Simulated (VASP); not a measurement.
# Hf4Si3O16 (a cell with a defect) in VASP: a series of runs

Hf4Si3O16 (a cell with a defect) is run at these levels: PBE; tasks: single point.

Everything below comes from runs of VASP 6.6.1. Logs are shortened: lines on timing, memory, paths and dates and some standing lists are left out, and cuts for length are marked.

**1. The cell of the first run**

The cell holds a defect, 23 atoms: a = 6.647 Å, b = 6.647 Å, c = 6.015 Å, α = 90.00°, β = 90.00°, γ = 90.00°.

**2. Single point, PBE, collinear spin**

INCAR

```
ALGO     = Normal         # electronic algorithm
EDIFF    = 1E-6           # SCF threshold, eV
ENCUT    = 520            # plane-wave cutoff, eV
GGA      = PE             # functional
GGA_COMPAT= False        
ISIF     = 2              # what is computed and relaxed
ISMEAR   = -1             # smearing method
ISPIN    = 2              # spin polarisation
LASPH    = True           # aspherical terms in the spheres
LCHARG   = True           # write CHGCAR
LELF     = True           # ELF
LMAXMIX  = 4              # l up to which the mixer works
LORBIT   = 11             # projections on sites
LREAL    = False          # projectors in reciprocal space
LVHAR    = True         
LWAVE    = False          # write WAVECAR
MAGMOM   = 0 -0.01 0 0 0 0 0 0 0.25 0 0 0 0 0 0.25 0.25 0 0 0 0 0 0 0.25 # initial moments
NBANDS   = 95             # bands
NELECT   = 151.0        
NELM     = 200            # most SCF steps
NUPDOWN  = 1.0            # fixed moment
PREC     = Accurate       # precision mode
SIGMA    = 0.01           # smearing width, eV
```

KPOINTS

```
k-points
0
Gamma
  1 1 1
```

POSCAR

```
Hf4Si3O16
1.0
    6.6465279200      0.0000000000      0.0000000000
    0.0000000000      6.6465279200      0.0000000000
    0.0000000000      0.0000000000      6.0147349600
Hf Si O
4 3 16
Direct
    0.0004236410      0.0004034720      0.0000101114
    0.5008759509      0.5000485610      0.5001882861
    0.0007893678      0.5004105833      0.2762629698
    0.5003465941      0.0000881321      0.7234210858
    0.0008068869      0.5004433358      0.7693516260
    0.5004022005      0.0001770134      0.2305066086
    0.0004387917      0.0003094730      0.4999462023
    0.0008990532      0.8155164148      0.3300881349
    0.5102195582      0.2941458737      0.7898844348
    0.1838662708      0.4929027534      0.5968734647
    0.6955823001      0.0003424199      0.0716963218
    0.3056094030      0.0003011561      0.0710972617
    0.8177075661      0.5084172883      0.5969821888
    0.0002468014      0.1852121689      0.3302463846
    0.4917475412      0.7063572941      0.7902453902
    0.2945463651      0.5069243190      0.2097376499
    0.8156045498     -0.0022636636      0.6696500490
    0.0022938149      0.6951567679      0.9288834580
    0.4941620971      0.1832097617      0.4030679345
   -0.0007928126      0.3053643628      0.9283030934
    0.5061234917      0.8169824675      0.4028850768
    0.1852283655      0.0026009455      0.6697248233
    0.7065932542      0.4926806064      0.2101802893
```

Potentials or basis: VASP PAW PBE potentials, release 64 (Hf_pv, Si, O).

Run with:

```console
cat potpaw_PBE.64/Hf_pv/POTCAR potpaw_PBE.64/Si/POTCAR potpaw_PBE.64/O/POTCAR > POTCAR
mpirun -np 1 vasp_gam > vasp.out
```

OUTCAR:

```text
EDIFF = 1E-6
   ENCUT = 520
   GGA = PE
   ISIF = 2
   ISMEAR = -1
   ISPIN = 2
   LASPH = True
   LORBIT = 11
   LREAL = False
   NELECT = 151.0
   NELM = 200
   NUPDOWN = 1.0
   PREC = Accurate

 ion  position               nearest neighbor table
   1  0.000  0.000  0.000-  11 2.07  20 2.07  12 2.07  18 2.07   8 2.33  14 2.34  22 2.34  17 2.34
                             7 3.01   7 3.01   3 3.72   3 3.72   4 3.72   4 3.72
   2  0.501  0.500  0.500-  13 2.19  19 2.19  10 2.19  21 2.19   9 2.22  23 2.22  15 2.22  16 2.22
                             4 3.58   4 3.58   3 3.59   3 3.59
   3  0.001  0.500  0.276-  16 1.99  23 2.00   8 2.12  14 2.12  10 2.28  13 2.28  18 2.46  20 2.46
                             5 2.97   5 3.05   2 3.59   2 3.59   1 3.72   1 3.72
   4  0.500  0.000  0.723-  15 1.99   9 2.00  22 2.12  17 2.12  19 2.28  21 2.28  12 2.46  11 2.46
                             6 2.96   6 3.05   2 3.58   2 3.58   1 3.72   1 3.72
   5  0.001  0.500  0.769-  13 1.60  10 1.60  20 1.61  18 1.61   3 2.97   3 3.05
   6  0.500  0.000  0.231-  19 1.60  21 1.60  11 1.61  12 1.61   4 2.96   4 3.05
   7  0.000  0.000  0.500-  17 1.60  22 1.60  14 1.60   8 1.60   1 3.01   1 3.01
   8  0.001  0.816  0.330-   7 1.60   3 2.12   1 2.33
   9  0.510  0.294  0.790-   4 2.00   2 2.22
  10  0.184  0.493  0.597-   5 1.60   2 2.19   3 2.28
  11  0.696  0.000  0.072-   6 1.61   1 2.07   4 2.46
  12  0.306  0.000  0.071-   6 1.61   1 2.07   4 2.46
  13  0.818  0.508  0.597-   5 1.60   2 2.19   3 2.28
  14  0.000  0.185  0.330-   7 1.60   3 2.12   1 2.34
  15  0.492  0.706  0.790-   4 1.99   2 2.22
  16  0.295  0.507  0.210-   3 1.99   2 2.22
  17  0.816  0.998  0.670-   7 1.60   4 2.12   1 2.34
  18  0.002  0.695  0.929-   5 1.61   1 2.07   3 2.46
  19  0.494  0.183  0.403-   6 1.60   2 2.19   4 2.28
  20  0.999  0.305  0.928-   5 1.61   1 2.07   3 2.46
  21  0.506  0.817  0.403-   6 1.60   2 2.19   4 2.28
  22  0.185  0.003  0.670-   7 1.60   4 2.12   1 2.34
  23  0.707  0.493  0.210-   3 2.00   2 2.22

  LATTYP: Found a simple tetragonal cell.
 ALAT       =     6.6465279200
 C/A-ratio  =     0.9049439094

  Lattice vectors:

 A1 = (   6.6465279200,   0.0000000000,   0.0000000000)
 A2 = (   0.0000000000,   6.6465279200,   0.0000000000)
 A3 = (   0.0000000000,   0.0000000000,   6.0147349600)

Analysis of symmetry for initial positions (statically):
=====================================================================
 Subroutine PRICEL returns:
 Original cell was already a primitive cell.

 Routine SETGRP: Setting up the symmetry group for a
 simple tetragonal supercell.

 Subroutine GETGRP returns: Found  1 space group operations
[... 192 lines left out ...]
  ---------------------------------------------------
  free energy    TOTEN  =      -185.55101629 eV

  energy without entropy =     -185.54957264  energy(sigma->0) =     -185.55029447

 E-fermi :   4.0452     XC(G=0): -10.7850

 val. band max:        4.0023820715   @ k =   0.0000   0.0000   0.0000
 cond. band min:       4.0879830261   @ k =   0.0000   0.0000   0.0000
 fundamental gap:      0.0856009546
 Fermi energy:         3.6655240313

 spin component 1

 k-point     1 :       0.0000    0.0000    0.0000
  band No.  band energies     occupation
      1     -28.0741      1.00000
      2     -28.0464      1.00000
      3     -28.0411      1.00000
      4     -26.9244      1.00000
      5     -26.9175      1.00000
      6     -26.9135      1.00000
[... 79 lines left out ...]
     86       9.0155      0.00000
     87       9.1824      0.00000
 Fermi energy:         4.0451825488

 spin component 2

 k-point     1 :       0.0000    0.0000    0.0000
  band No.  band energies     occupation
      1     -28.0742      1.00000
      2     -28.0465      1.00000
      3     -28.0412      1.00000
      4     -26.9279      1.00000
      5     -26.9208      1.00000
      6     -26.9168      1.00000
[... 79 lines left out ...]
     86       9.0535      0.00000
     87       9.2050      0.00000
 [bands above 87 left out]

------------------------ aborting loop because EDIFF is reached ----------------------------------------

  FORCE on cell =-STRESS in cart. coord.  units (eV):
  Direction    XX          YY          ZZ          XY          YZ          ZX
  --------------------------------------------------------------------------------------
  -------------------------------------------------------------------------------------
  Total       27.5307630     27.5530832     42.6730334     -0.4286882      0.0372628      0.0435874
  in kB      166.0055735    166.1401601    257.3107532     -2.5849132      0.2246882      0.2628241
  external PRESSURE =     196.4854956 kB  Pullay stress =       0.0000000 kB

 VOLUME and BASIS-vectors are now :
 -----------------------------------------------------------------------------
  energy-cutoff  :      520.00
  volume of cell :      265.71
      direct lattice vectors                 reciprocal lattice vectors
     6.646527920  0.000000000  0.000000000     0.150454495  0.000000000  0.000000000
     0.000000000  6.646527920  0.000000000     0.000000000  0.150454495  0.000000000
     0.000000000  0.000000000  6.014734960     0.000000000  0.000000000  0.166258365

 POSITION                                       TOTAL-FORCE (eV/Angst)
 -----------------------------------------------------------------------------------
      0.00282      0.00268      0.00006         0.001301      0.000130     -0.007056
      3.32909      3.32359      3.00850        -0.000798     -0.000957      0.004948
      0.00525      3.32599      1.66165         0.000296      0.000086      0.064743
      3.32557      0.00059      4.35119         0.000234      0.000914     -0.053298
      0.00536      3.32621      4.62745         0.000349     -0.000313      0.032994
      3.32594      0.00118      1.38644        -0.000170      0.001161     -0.034259
[... 15 lines left out ...]
      1.23113      0.01729      4.02822         0.145613     -0.002138      0.107322
      4.69639      3.27462      1.26418         0.055325      0.000503      0.087168
 -----------------------------------------------------------------------------------
    total drift:                                0.000670     -0.000062     -0.000870

  FREE ENERGIE OF THE ION-ELECTRON SYSTEM (eV)
  ---------------------------------------------------
  free  energy   TOTEN  =      -185.5510162942 eV

  energy  without entropy=     -185.5495726414  energy(sigma->0) =     -185.55029447

 total charge

# of ion       s       p       d       tot
------------------------------------------
    1        0.279   6.661   1.440   8.380
    2        0.277   6.611   1.345   8.232
    3        0.298   6.680   1.569   8.547
    4        0.298   6.680   1.569   8.547
    5        0.673   1.086   0.000   1.759
    6        0.673   1.086   0.000   1.759
[... 15 lines left out ...]
   22        1.551   3.676   0.000   5.227
   23        1.569   3.457   0.000   5.025
--------------------------------------------------
tot         28.069  87.712   5.923 121.704

 magnetization (x)

# of ion       s       p       d       tot
------------------------------------------
    1       -0.000   0.000  -0.000  -0.000
    2       -0.002  -0.004  -0.014  -0.020
    3       -0.002   0.045  -0.018   0.026
    4       -0.002   0.045  -0.017   0.026
    5       -0.000   0.001   0.000   0.001
    6       -0.000   0.001   0.000   0.001
[... 15 lines left out ...]
   22       -0.000  -0.000   0.000  -0.000
   23        0.004   0.211   0.000   0.216
--------------------------------------------------
tot          0.013   0.941  -0.050   0.905
```

It took 4.2 min on 1 thread of Intel Xeon 8481C, shared host; peak memory 0.42 GiB.

Results:

```
Free energy                                           : -185.5510 eV
Largest force                                         : 0.185 eV/Å
Net moment                                            : 1.00 μB per cell
Site moments                                          : Hf -0.00, -0.02, +0.03 (each value once); Si +0.00; O -0.00, +0.21, +0.00, +0.22 (each value once) μB
Valence electrons inside the program's atomic spheres : Hf 8.38, 8.23, 8.55 (each value once); Si 1.76, 1.79 (each value once); O 5.23, 5.03, 5.21 (each value once)
```

Forces in eV/Å, atoms in the order of the input:
```
Hf   0.001  0.000 -0.007
Hf  -0.001 -0.001  0.005
Hf   0.000  0.000  0.065
Hf   0.000  0.001 -0.053
Si   0.000  0.000  0.033
Si   0.000  0.001 -0.034
Si   0.001  0.000 -0.004
O    0.004 -0.136 -0.100
O   -0.013 -0.055 -0.096
O    0.121  0.003 -0.133
O    0.154  0.000 -0.088
O   -0.156 -0.002 -0.088
O   -0.123 -0.004 -0.139
O   -0.002  0.137 -0.100
O    0.013  0.057 -0.097
O   -0.051  0.002  0.088
O   -0.146  0.002  0.107
O   -0.002  0.159  0.088
O    0.010  0.123  0.134
O   -0.006 -0.161  0.090
O   -0.007 -0.125  0.136
O    0.146 -0.002  0.107
O    0.055  0.001  0.087
```

Caveat: the k points lie up to 1.04 Å⁻¹ apart, too coarse for converged energies, forces and pressures; the cell carries a net charge on a neutralising background, which shifts energy and pressure; the cell is charged against a uniform background, so pressure and absolute levels hang on convention; spin-orbit coupling is left out, which moves the levels of the heavy elements; the total moment is fixed, so each spin has its own Fermi level and the state may be an excited one.

**3. Single point, PBE, collinear spin**

INCAR

```
  PREC = Accurate
  ENCUT = 520
  EDIFF = 1E-6
  ISMEAR = -1
  SIGMA = 0.01
  LREAL = False
  LASPH = True
  NELM = 200
  ALGO = Normal
  ISIF = 2
  LWAVE = False
  LCHARG = False
  ISPIN = 2
  MAGMOM = 0 0 -0.01 0 0 0 0 0 0 0.26 0 0 0.26 0 0 0 0 0.24 0 0.24 0 0 0
  LORBIT = 11
  NUPDOWN = 1.0
  LMAXMIX = 4
  GGA = PE
  NBANDS = 95
  NELECT = 151.0
  GGA_COMPAT = False
```

KPOINTS

```
Automatic mesh
0
Gamma
  1 1 1
```

POSCAR

```
Hf4Si3O16
1.0
    6.6465279200      0.0000000000      0.0000000000
    0.0000000000      6.6465279200      0.0000000000
    0.0000000000      0.0000000000      6.0147349600
Hf Si O
4 3 16
Direct
   -0.0007130701     -0.0004450832      0.0304436960
    0.5004324903      0.5004997276      0.4775183701
    0.0004765269      0.4993330848      0.2518371389
    0.4995004408      0.0002866132      0.7537205950
   -0.4998697526      0.5003416614      0.9842504320
    0.4995811370      0.0001808968      0.2537145154
   -0.0006124316     -0.0004283501      0.5231703272
    0.0018435408      0.8161748185      0.3509779558
    0.4963483206      0.3049750205      0.8258282611
    0.2058556902      0.4935011379      0.5429683515
    0.6841795595      0.0049863710      0.0836325715
    0.3146399455     -0.0055676426      0.0841776951
    0.7938101904      0.5039964143      0.5441767053
   -0.0045303182      0.1825425232      0.3503947842
    0.5031801807      0.6946700115      0.8241473052
    0.3173733000      0.5110420303      0.1568990660
    0.8049591505      0.0019942973      0.6831782034
   -0.0099291393      0.7060781377      0.9632790307
    0.4966622574      0.1852281892      0.4231829722
    0.0117443564      0.2938455605      0.9639927164
    0.5035309395      0.8155883393      0.4237821071
    0.1949217166     -0.0020008477      0.6814407828
    0.6832359830      0.4910730208      0.1565907289
```

Potentials or basis: VASP PAW PBE potentials, release 64 (Hf_pv, Si, O).

Run with:

```console
cat potpaw_PBE.64/Hf_pv/POTCAR potpaw_PBE.64/Si/POTCAR potpaw_PBE.64/O/POTCAR > POTCAR
mpirun -np 1 vasp_gam > vasp.out
```

Run time: 3.2 min. Hardware: 1 thread of Intel Xeon 8481C, shared host; peak memory 0.43 GiB.

Results (log left out):

| Item | Value |
| --- | --- |
| Free energy | -185.5508 eV |
| Largest force | 0.184 eV/Å |
| Net moment | 1.00 μB per cell |
| Site moments | Hf +0.03, -0.02, -0.00 (each value once); Si +0.00; O +0.00, -0.00, +0.23, +0.22, +0.20, +0.21 (each value once) μB |
| Valence electrons inside the program's atomic spheres | Hf 8.55, 8.23, 8.38 (each value once); Si 1.76, 1.79 (each value once); O 5.21, 5.02, 5.23, 5.03 (each value once) |

Forces in eV/Å, atoms in the order of the input:
```
Hf   0.002 -0.001  0.061
Hf  -0.006 -0.006 -0.061
Hf   0.000  0.003 -0.001
Hf  -0.001  0.001  0.002
Si  -0.002  0.002 -0.029
Si   0.001  0.007 -0.005
Si  -0.001  0.003  0.035
O    0.005 -0.119 -0.139
O    0.001 -0.153 -0.089
O    0.048  0.006 -0.084
O    0.138 -0.001 -0.101
O   -0.138 -0.002 -0.101
O   -0.050 -0.004 -0.090
O    0.000  0.120 -0.132
O   -0.001  0.156 -0.087
O   -0.128 -0.004  0.129
O   -0.160 -0.002  0.084
O    0.010  0.055  0.091
O    0.004  0.136  0.100
O   -0.007 -0.054  0.095
O   -0.003 -0.146  0.101
O    0.160  0.001  0.087
O    0.127  0.002  0.133
```

Caveat: the k points lie up to 1.04 Å⁻¹ apart, too coarse for converged energies, forces and pressures; the cell carries a net charge on a neutralising background, which shifts energy and pressure; the cell is charged against a uniform background, so pressure and absolute levels hang on convention; spin-orbit coupling is left out, which moves the levels of the heavy elements; the total moment is fixed, so each spin has its own Fermi level and the state may be an excited one.
